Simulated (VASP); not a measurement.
# InP3 (R-3m) in VASP: single point with LDA

Aim: the single point of InP3 with LDA.

Everything below comes from runs of VASP 6.6.1. Logs are shortened: lines on timing, memory, paths and dates and some standing lists are left out, and cuts for length are marked.

## 1. The cell of the first run

Symmetry: R-3m, No. 166, trigonal system. The conventional cell has a = 7.378 Å, b = 7.378 Å, c = 9.737 Å, α = 90.00°, β = 90.00°, γ = 120.00°. Within 3.4 Å of In (site symmetry 3m) lie 6 P at 2.61 to 2.84 Å. Within 2.9 Å of P (site symmetry m) lie 2 P at 2.20 Å and 2 In at 2.61 to 2.84 Å.

## 2. Single point, LDA

File INCAR:

```
SYSTEM = InP3
ALGO = Normal
EDIFF = 1E-6
ENCUT = 500
GGA_COMPAT = .FALSE.
ISIF = 2
ISMEAR = 0
LASPH = .TRUE.
LCHARG = .FALSE.
LREAL = .FALSE.
LWAVE = .FALSE.
NBANDS = 38
NELM = 120
PREC = Accurate
SIGMA = 0.1
```

File KPOINTS:

```
k-points
0
G
  6 6 6
  0 0 0
```

File POSCAR:

```
InP3
1.0
    3.6889630207      2.1298237930      3.2456646549
   -3.6889630207      2.1298237930      3.2456646549
    0.0000000000     -4.2596475860      3.2456646549
In P
2 6
Direct
    0.2735775171      0.2735775171      0.2735775171
    0.7264224829      0.7264224829      0.7264224829
    0.7939412175      0.2412820278      0.7939412175
    0.7939412175      0.7939412175      0.2412820278
    0.2412820278      0.7939412175      0.7939412175
    0.2060587825      0.7587179722      0.2060587825
    0.7587179722      0.2060587825      0.2060587825
    0.2060587825      0.2060587825      0.7587179722
```

Potentials or basis: VASP PAW LDA potentials, release 64 (In_d, P).

The run is started by

```bash
$ cat potpaw_LDA.64/In_d/POTCAR potpaw_LDA.64/P/POTCAR > POTCAR
$ mpirun -np 1 vasp_std > vasp.out
```

OUTCAR:

```text
SYSTEM = InP3
   EDIFF = 1E-6
   ENCUT = 500
   ISIF = 2
   ISMEAR = 0
   LASPH = .TRUE.
   LREAL = .FALSE.
   NELM = 120
   PREC = Accurate

 ion  position               nearest neighbor table
   1  0.274  0.274  0.274-   8 2.61   7 2.61   6 2.61   8 2.84   6 2.84   7 2.84
   2  0.726  0.726  0.726-   4 2.61   3 2.61   5 2.61   4 2.84   5 2.84   3 2.84
   3  0.794  0.241  0.794-   7 2.20   8 2.20   2 2.61   2 2.84
   4  0.794  0.794  0.241-   6 2.20   7 2.20   2 2.61   2 2.84
   5  0.241  0.794  0.794-   6 2.20   8 2.20   2 2.61   2 2.84
   6  0.206  0.759  0.206-   5 2.20   4 2.20   1 2.61   1 2.84
   7  0.759  0.206  0.206-   3 2.20   4 2.20   1 2.61   1 2.84
   8  0.206  0.206  0.759-   3 2.20   5 2.20   1 2.61   1 2.84

  LATTYP: Found a trigonal (rhomboedric) cell.
 ALAT       =     5.3552718521
 COS(alpha) =     0.0509795845

  Lattice vectors:

 A1 = (   3.6889630207,   2.1298237930,   3.2456646549)
 A2 = (  -3.6889630207,   2.1298237930,   3.2456646549)
 A3 = (   0.0000000000,  -4.2596475860,   3.2456646549)

Analysis of symmetry for initial positions (statically):
=====================================================================
 Subroutine PRICEL returns:
 Original cell was already a primitive cell.

 Routine SETGRP: Setting up the symmetry group for a
 trigonal (rhombohedral) supercell.

 Subroutine GETGRP returns: Found 12 space group operations
 (whereof 12 operations were pure point group operations)
 out of a pool of 12 trial point group operations.

The static configuration has the point symmetry D_3d.

Analysis of symmetry for dynamics (positions and initial velocities):
=====================================================================
 Subroutine PRICEL returns:
 Original cell was already a primitive cell.

 Routine SETGRP: Setting up the symmetry group for a
 trigonal (rhombohedral) supercell.

 Subroutine GETGRP returns: Found 12 space group operations
 (whereof 12 operations were pure point group operations)
 out of a pool of 12 trial point group operations.

The dynamic configuration has the point symmetry D_3d.

 Subroutine INISYM returns: Found 12 space group operations
 (whereof 12 operations are pure point group operations),
 and found     1 'primitive' translations

----------------------------------------------------------------------------------------

[... 108 lines left out ...]
   IBRION =     -1    ionic relax: 0-MD 1-quasi-New 2-CG
   NFREE  =      0    steps in history (QN), initial steepest desc. (CG)
   ISIF   =      2    stress and relaxation
   ISYM   =      2    0-nonsym 1-usesym 2-fastsym
   POTIM  = 0.5000    time-step for ionic-motion
   TEBEG  =    0.0;   TEEND  =   0.0 temperature during run
   PSTRESS=    0.0 pullay stress
   NELECT =      56.0000    total number of electrons
   NUPDOWN=      -1.0000    fix difference up-down
   EMIN   =  10.00;   EMAX   =-10.00  energy-range for DOS
   EFERMI =   0.00;   METHOD = LEGACY
   ISMEAR =     0;   SIGMA  =   0.10  broadening in eV -4-tet -1-fermi 0-gaus
   EFERMI_NEDOS =   21; number of points for ismear=-14 and -15
   IALGO  =     38    algorithm
   IMIX   =      4    mixing-type and parameters
     AMIX     =   0.40;   BMIX     =  1.00
     AMIX_MAG =   1.60;   BMIX_MAG =  1.00
  volume/ion in A,a.u.               =      19.13       129.07
  Fermi-wavevector in a.u.,A,eV,Ry     =   1.171035  2.212935 18.657982  1.371323
  Thomas-Fermi vector in A             =   2.307485
   LORBIT       =      0    0 simple, 1 ext, 2 COOP (PROOUT), +10 PAW based schemes
   GGA     = CA    functional components
   LHFCALC =     F    Hartree Fock is set to
   AEXX    =    0.0000 exact exchange contribution
   IVDW    =     0    specifies the selected vdW correction
   LEPSILON=     F    determine dielectric tensor
   LRPA    =     F    only Hartree local field effects (RPA)
 non-spin polarized calculation
 Gauss-broadening in eV      SIGMA  =   0.10
  energy-cutoff  :      500.00
  volume of cell :      153.00
 maximum number of plane-waves:      3906
   NGX = 19   NGY = 19   NGZ = 19

 number of electron      56.0000032 magnetization

 Free energy of the ion-electron system (eV)
  ---------------------------------------------------
  ext. energy  EPLUGINS =         0.00000000
  ---------------------------------------------------
  free energy    TOTEN  =       -43.47201129 eV

  energy without entropy =      -43.46865490  energy(sigma->0) =      -43.47033310

 E-fermi :   7.0868     XC(G=0): -10.5770

 val. band max:        6.9491592728   @ k =   0.5000   0.5000   0.3333
 cond. band min:       7.1089754372   @ k =   0.5000   0.5000   0.0000
 fundamental gap:      0.1598161644
 Fermi energy:         7.0867537842

 k-point     1 :       0.0000    0.0000    0.0000
  band No.  band energies     occupation
      1      -7.4468      2.00000
      2      -7.4468      2.00000
      3      -7.3107      2.00000
      4      -7.2905      2.00000
      5      -7.2905      2.00000
      6      -7.1918      2.00000
[... 973 lines left out ...]
     37      11.7857      0.00000
     38      11.8623      0.00000

 [... further k-points ...]

------------------------ aborting loop because EDIFF is reached ----------------------------------------

  FORCE on cell =-STRESS in cart. coord.  units (eV):
  Direction    XX          YY          ZZ          XY          YZ          ZX
  --------------------------------------------------------------------------------------
  -------------------------------------------------------------------------------------
  Total       -0.0901890     -0.0901890     -0.0818600      0.0000000     -0.0000000      0.0000000
  in kB       -0.9444111     -0.9444111     -0.8571944      0.0000000     -0.0000000      0.0000000
  external PRESSURE =      -0.9153388 kB  Pullay stress =       0.0000000 kB

 VOLUME and BASIS-vectors are now :
 -----------------------------------------------------------------------------
  energy-cutoff  :      500.00
  volume of cell :      153.00
      direct lattice vectors                 reciprocal lattice vectors
     3.688963021  2.129823793  3.245664655     0.135539445  0.078253735  0.102701101
    -3.688963021  2.129823793  3.245664655    -0.135539445  0.078253735  0.102701101
     0.000000000 -4.259647586  3.245664655     0.000000000 -0.156507470  0.102701101

 POSITION                                       TOTAL-FORCE (eV/Angst)
 -----------------------------------------------------------------------------------
      0.00000      0.00000      2.66382         0.000000      0.000000      0.005609
      0.00000      0.00000      7.07317         0.000000      0.000000     -0.005609
      2.03874     -1.17707      5.93685         0.019868     -0.011471      0.032620
      0.00000      2.35413      5.93685         0.000000      0.022942      0.032620
     -2.03874     -1.17707      5.93685        -0.019868     -0.011471      0.032620
     -2.03874      1.17707      3.80014        -0.019868      0.011471     -0.032620
      2.03874      1.17707      3.80014         0.019868      0.011471     -0.032620
      0.00000     -2.35413      3.80014         0.000000     -0.022942     -0.032620
 -----------------------------------------------------------------------------------
    total drift:                                0.000000      0.000000     -0.000000

  FREE ENERGIE OF THE ION-ELECTRON SYSTEM (eV)
  ---------------------------------------------------
  free  energy   TOTEN  =       -43.4720112901 eV

  energy  without entropy=      -43.4686549010  energy(sigma->0) =      -43.47033310
```

OSZICAR:

```text
N       E                     dE             d eps       ncg     rms          rms(c)
DAV:   1     0.469389362802E+03    0.46939E+03   -0.23831E+04  2432   0.155E+03
DAV:   2     0.217157952923E+02   -0.44767E+03   -0.42973E+03  2452   0.390E+02
DAV:   3    -0.408692375839E+02   -0.62585E+02   -0.60560E+02  3030   0.148E+02
DAV:   4    -0.442017958291E+02   -0.33326E+01   -0.33001E+01  3112   0.325E+01
DAV:   5    -0.443413300423E+02   -0.13953E+00   -0.13932E+00  3688   0.709E+00    0.134E+01
DAV:   6    -0.435801969548E+02    0.76113E+00   -0.13743E+00  3510   0.164E+01    0.788E+00
DAV:   7    -0.434817333742E+02    0.98464E-01   -0.65567E-01  3762   0.543E+00    0.175E+00
DAV:   8    -0.434724089093E+02    0.93245E-02   -0.98467E-02  3646   0.290E+00    0.123E+00
DAV:   9    -0.434720302542E+02    0.37866E-03   -0.72149E-03  3472   0.507E-01    0.396E-01
DAV:  10    -0.434720239326E+02    0.63216E-05   -0.57235E-04  3934   0.162E-01    0.200E-01
DAV:  11    -0.434720208009E+02    0.31317E-05   -0.11165E-04  3622   0.751E-02    0.119E-01
DAV:  12    -0.434720113594E+02    0.94415E-05   -0.23621E-05  2772   0.250E-02    0.402E-02
DAV:  13    -0.434720112901E+02    0.69278E-07   -0.37312E-06  2816   0.104E-02
   1 F= -.43472011E+02 E0= -.43470333E+02  d E =-.335639E-02
```

stdout:

```text
POSCAR found type information on POSCAR InP
 POSCAR found :  2 types and       8 ions
 scaLAPACK will be used
 LDA part: xc-table for (Slater(with rela. corr.)+CA(PZ))
 , standard interpolation
 POSCAR, INCAR and KPOINTS ok, starting setup
 FFT: planning ... GRIDC
 FFT: planning ... GRID_SOFT
 FFT: planning ... GRID
 WAVECAR not read
 entering main loop
```

Run time: 2.3 min. Hardware: 1 thread of Intel Xeon 8481C, shared host; peak memory 0.28 GiB.

What came out:

```yaml
Free_energy: -43.4720 eV
Pressure: -0.1 GPa
Largest_force: 0.040 eV/Å
Band_gap_on_the_k_mesh: zero (bands 28 and 29 overlap by 0.51 eV)
```

Forces on the atoms (eV/Å):
```
In   0.000  0.000  0.006
In   0.000  0.000 -0.006
P    0.020 -0.011  0.033
P    0.000  0.023  0.033
P   -0.020 -0.011  0.033
P   -0.020  0.011 -0.033
P    0.020  0.011 -0.033
P    0.000 -0.023 -0.033
```

Caveat: semilocal functionals underestimate gaps, and a narrow one can read as zero; spin-orbit coupling is left out, which moves the levels of the heavy elements.

The gap in the log of VASP goes by the Fermi energy; the results here count the filled bands.